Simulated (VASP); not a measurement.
# Ga3AsP2 (P3m1) in VASP: notebook, part 2 of 2

VASP 6.6.1. The steps go on from the part before.

**3. Single point, PBE**

INCAR

```
ALGO     = Normal         # electronic algorithm
EDIFF    = 1E-6           # SCF threshold, eV
ENCUT    = 520            # plane-wave cutoff, eV
GGA      = PE             # functional
ISIF     = 2              # what is computed and relaxed
ISMEAR   = 0              # smearing method
LASPH    = True           # aspherical terms in the spheres
LCHARG   = False          # write CHGCAR
LREAL    = False          # projectors in reciprocal space
LWAVE    = False          # write WAVECAR
NBANDS   = 36             # bands
NELM     = 100            # most SCF steps
PREC     = Accurate       # precision mode
SIGMA    = 0.01           # smearing width, eV
```

KPOINTS

```
k-points
0
Gamma
  6 6 2
```

POSCAR

```
Ga3AsP2
1.0
    3.9059637249      0.0000000000      0.0000000000
   -1.9529818624      3.3826638120      0.0000000000
    0.0000000000      0.0000000000      9.5621795807
P As Ga
2 1 3
Direct
    0.0000000000      0.0000000000      0.0030602822
    0.3333333333      0.6666666667      0.3305233904
    0.6666666667      0.3333333333      0.6663422598
    0.3333333333      0.6666666667      0.0832499795
    0.6666666667      0.3333333333      0.4103402508
    0.0000000000      0.0000000000      0.7564838373
```

Potentials or basis: VASP PAW PBE potentials, release 64 (P, As, Ga_d).

Run with:

```console
$ cat potpaw_PBE.64/P/POTCAR potpaw_PBE.64/As/POTCAR potpaw_PBE.64/Ga_d/POTCAR > POTCAR
$ mpirun -np 1 vasp_std > vasp.out
```

Wall time 40 s (1 thread of AMD EPYC 9R45 (Zen 5), shared host); peak memory 0.23 GiB.

It converged, with:

```
Free energy            : -26.4070 eV
Pressure               : 2.7 GPa
Largest force          : 0.078 eV/Å
Band gap on the k mesh : 1.21 eV
```

Forces on the atoms (eV/Å):
```
P    0.000  0.000  0.015
P    0.000  0.000  0.000
As   0.000  0.000 -0.032
Ga   0.000  0.000 -0.008
Ga   0.000  0.000 -0.054
Ga   0.000  0.000  0.078
```

Stress tensor (GPa, compression positive):
```
2.69 0.00 0.00
0.00 2.69 0.00
0.00 0.00 2.59
```

Levels at points of the mesh, in eV from the valence-band top:
```csv
k point,band 23,band 24,band 25,band 26,band 27,band 28,band 29,band 30,band 31,band 32
"(0.00, 0.00, 0.00)",-0.93,-0.93,-0.13,0.00,0.00,1.21,1.37,1.70,3.68,3.68
"(0.50, 0.00, 0.00)",-2.83,-2.77,-2.61,-1.89,-1.55,1.46,1.62,2.37,2.62,4.45
"(0.00, 0.00, 0.50)",-1.33,-0.70,-0.70,-0.19,-0.19,1.26,1.87,2.20,4.11,4.11
"(0.50, 0.00, 0.50)",-3.38,-2.65,-2.37,-1.24,-1.19,1.31,1.71,2.03,3.35,3.37
```

A k mesh can miss the band edges.

**4. Single point, PBE**

INCAR

```
SYSTEM = Ga3AsP2
PREC = Accurate
ENCUT = 520
EDIFF = 1E-6
ISMEAR = -1
SIGMA = 0.001
LREAL = .FALSE.
LASPH = .TRUE.
NELM = 60
ALGO = Normal
ISIF = 2
LWAVE = .FALSE.
LCHARG = .TRUE.
GGA = PE
LELF = .TRUE.
LVHAR = .TRUE.
NBANDS = 36
```

KPOINTS

```
regular mesh
0
G
  6 6 2
  0 0 0
```

POSCAR is that of step 3.

Run with:

```console
$ cat potpaw_PBE.64/P/POTCAR potpaw_PBE.64/As/POTCAR potpaw_PBE.64/Ga_d/POTCAR > POTCAR
$ mpirun -np 1 vasp_std > vasp.out
```

It took 40 s on 1 thread of AMD EPYC 9R45 (Zen 5), shared host; peak memory 0.23 GiB.

Results (log left out):

```
Free energy            : -26.4070 eV
Pressure               : 2.7 GPa
Largest force          : 0.078 eV/Å
Band gap on the k mesh : 1.21 eV
```

Forces on the atoms (eV/Å):
```
P    0.000  0.000  0.015
P    0.000  0.000  0.000
As   0.000  0.000 -0.032
Ga   0.000  0.000 -0.008
Ga   0.000  0.000 -0.054
Ga   0.000  0.000  0.078
```

Stress tensor (GPa, compression positive):
```
2.69 0.00 0.00
0.00 2.69 0.00
0.00 0.00 2.59
```

Levels at points of the mesh, in eV from the valence-band top:
| k point | band 24 | band 25 | band 26 | band 27 | band 28 | band 29 | band 30 | band 31 |
| --- | --- | --- | --- | --- | --- | --- | --- | --- |
| (0.00, 0.00, 0.00) | -0.93 | -0.13 | 0.00 | 0.00 | 1.21 | 1.37 | 1.70 | 3.68 |
| (0.50, 0.00, 0.00) | -2.77 | -2.61 | -1.89 | -1.55 | 1.46 | 1.62 | 2.37 | 2.62 |
| (0.00, 0.00, 0.50) | -0.70 | -0.70 | -0.19 | -0.19 | 1.26 | 1.87 | 2.20 | 4.11 |
| (0.50, 0.00, 0.50) | -2.65 | -2.37 | -1.24 | -1.19 | 1.31 | 1.71 | 2.03 | 3.35 |

A k mesh can miss the band edges.

**5. Single point, PBE**

INCAR

```
PREC = Accurate ; ENCUT = 520
EDIFF = 1E-7 ; ISMEAR = 0
SIGMA = 0.001 ; LREAL = F
LASPH = T ; NELM = 80
ALGO = Normal ; ISIF = 2
LWAVE = F ; LCHARG = F
GGA = PE ; NBANDS = 36
```

KPOINTS

```
regular mesh
0
Gamma
  6 6 2
```

POSCAR is that of step 4.

Potentials or basis: VASP PAW PBE potentials, release 64 (P, As, Ga_d).

Run with:

```console
$ cat potpaw_PBE.64/P/POTCAR potpaw_PBE.64/As/POTCAR potpaw_PBE.64/Ga_d/POTCAR > POTCAR
$ mpirun -np 1 vasp_std > vasp.out
```

OUTCAR:

```text
PREC = Accurate
   ENCUT = 520
   EDIFF = 1E-7
   ISMEAR = 0
   LREAL = F
   LASPH = T
   NELM = 80
   ISIF = 2
   GGA = PE

 ion  position               nearest neighbor table
   1  0.000  0.000  0.003-   6 2.36   4 2.38   4 2.38   4 2.38
   2  0.333  0.667  0.331-   4 2.36   5 2.38   5 2.38   5 2.38
   3  0.667  0.333  0.666-   6 2.41   6 2.41   6 2.41   5 2.45
   4  0.333  0.667  0.083-   2 2.36   1 2.38   1 2.38   1 2.38
   5  0.667  0.333  0.410-   2 2.38   2 2.38   2 2.38   3 2.45
   6  0.000  0.000  0.756-   1 2.36   3 2.41   3 2.41   3 2.41

  LATTYP: Found a hexagonal cell.
[... 739 lines left out ...]
  -------------------------------------------------------------------------------------
  Total        2.0977669      2.0977669      2.0184224      0.0000000      0.0000000     -0.0000000
  in kB       26.6025871     26.6025871     25.5963893      0.0000000      0.0000000     -0.0000000
  external PRESSURE =      26.2671878 kB  Pullay stress =       0.0000000 kB

 VOLUME and BASIS-vectors are now :
 -----------------------------------------------------------------------------
  energy-cutoff  :      520.00
  volume of cell :      126.34
      direct lattice vectors                 reciprocal lattice vectors
     3.905963725  0.000000000  0.000000000     0.256018763  0.147812502  0.000000000
    -1.952981862  3.382663812  0.000000000     0.000000000  0.295625003  0.000000000
     0.000000000  0.000000000  9.562179581     0.000000000  0.000000000  0.104578668

 POSITION                                       TOTAL-FORCE (eV/Angst)
 -----------------------------------------------------------------------------------
      0.00000      0.00000      0.02926        -0.000000     -0.000000      0.014849
     -0.00000      2.25511      3.16052        -0.000000     -0.000000      0.000401
      1.95298      1.12755      6.37168        -0.000000     -0.000000     -0.032132
     -0.00000      2.25511      0.79605         0.000000      0.000000     -0.007649
      1.95298      1.12755      3.92375         0.000000      0.000000     -0.053508
      0.00000      0.00000      7.23363        -0.000000     -0.000000      0.078040
 -----------------------------------------------------------------------------------
    total drift:                               -0.000005      0.000002     -0.000631

  FREE ENERGIE OF THE ION-ELECTRON SYSTEM (eV)
  ---------------------------------------------------
  free  energy   TOTEN  =       -26.4070309969 eV

  energy  without entropy=      -26.4070309969  energy(sigma->0) =      -26.40703100
```

OSZICAR:

```text
N       E                     dE             d eps       ncg     rms          rms(c)
DAV:   1     0.427595677839E+03    0.42760E+03   -0.24932E+04  1040   0.219E+03
DAV:   2     0.341410965740E+02   -0.39345E+03   -0.37877E+03  1072   0.531E+02
DAV:   3    -0.243032201809E+02   -0.58444E+02   -0.57338E+02  1208   0.152E+02
DAV:   4    -0.270308896380E+02   -0.27277E+01   -0.27139E+01  1240   0.337E+01
DAV:   5    -0.271059425529E+02   -0.75053E-01   -0.74951E-01  1340   0.530E+00    0.666E+00
DAV:   6    -0.264686940673E+02    0.63725E+00   -0.11124E+00  1404   0.136E+01    0.398E+00
DAV:   7    -0.264066428625E+02    0.62051E-01   -0.61830E-01  1192   0.404E+00    0.148E+00
DAV:   8    -0.264071290137E+02   -0.48615E-03   -0.12126E-01  1300   0.532E+00    0.206E-01
DAV:   9    -0.264064431768E+02    0.68584E-03   -0.16613E-02  1380   0.198E+00    0.106E-01
DAV:  10    -0.264067111738E+02   -0.26800E-03   -0.24268E-03  1216   0.487E-01    0.680E-02
DAV:  11    -0.264070119681E+02   -0.30079E-03   -0.69292E-04  1296   0.176E-01    0.250E-02
DAV:  12    -0.264070208249E+02   -0.88569E-05   -0.63042E-05  1252   0.620E-02    0.118E-02
DAV:  13    -0.264070305397E+02   -0.97148E-05   -0.23275E-05  1332   0.401E-02    0.562E-03
DAV:  14    -0.264070308323E+02   -0.29257E-06   -0.27552E-06  1308   0.215E-02    0.108E-03
DAV:  15    -0.264070309801E+02   -0.14786E-06   -0.52641E-07  1152   0.959E-03    0.859E-04
DAV:  16    -0.264070309969E+02   -0.16750E-07   -0.76693E-08   668   0.501E-03
   1 F= -.26407031E+02 E0= -.26407031E+02  d E =0.000000E+00
```

stdout:

```text
POSCAR found type information on POSCAR P AsGa
 POSCAR found :  3 types and       6 ions
 scaLAPACK will be used
 LDA part: xc-table for (Slater+PW92), standard interpolation
 POSCAR, INCAR and KPOINTS ok, starting setup
 FFT: planning ... GRIDC
 FFT: planning ... GRID_SOFT
 FFT: planning ... GRID
 WAVECAR not read
 entering main loop
```

Wall time 42 s (1 thread of AMD EPYC 9R45 (Zen 5), shared host); peak memory 0.23 GiB.

What came out:

| Quantity | Value |
| --- | --- |
| Free energy | -26.4070 eV |
| Pressure | 2.6 GPa |
| Largest force | 0.078 eV/Å |
| Band gap on the k mesh | 1.21 eV |

Forces in eV/Å, atoms in the order of the input:
```
P    0.000  0.000  0.015
P    0.000  0.000  0.000
As   0.000  0.000 -0.032
Ga   0.000  0.000 -0.008
Ga   0.000  0.000 -0.054
Ga   0.000  0.000  0.078
```

A k mesh can miss the band edges.

**6. The runs side by side**

```tsv
k mesh	smearing	gap on the mesh (eV)	pressure (GPa)	largest force (eV/Å)
2 × 2 × 2	gaussian 0.01 eV	1.15	6.1	0.33
6 × 6 × 2	gaussian 0.01 eV	1.21	2.7	0.08
6 × 6 × 2	fermi-dirac 0.001 eV	1.21	2.7	0.08
6 × 6 × 2	gaussian 0.001 eV	1.21	2.6	0.08
```

Alike in all rows: task single point; level PBE; potentials or basis VASP PAW PBE potentials, release 64 (P, As, Ga_d); no spin polarisation; cell as given; cutoff (eV) 520.

Caveats: some runs use coarse meshes.

Total energies depend on the potentials used, so only differences within one code and one set of settings carry meaning.
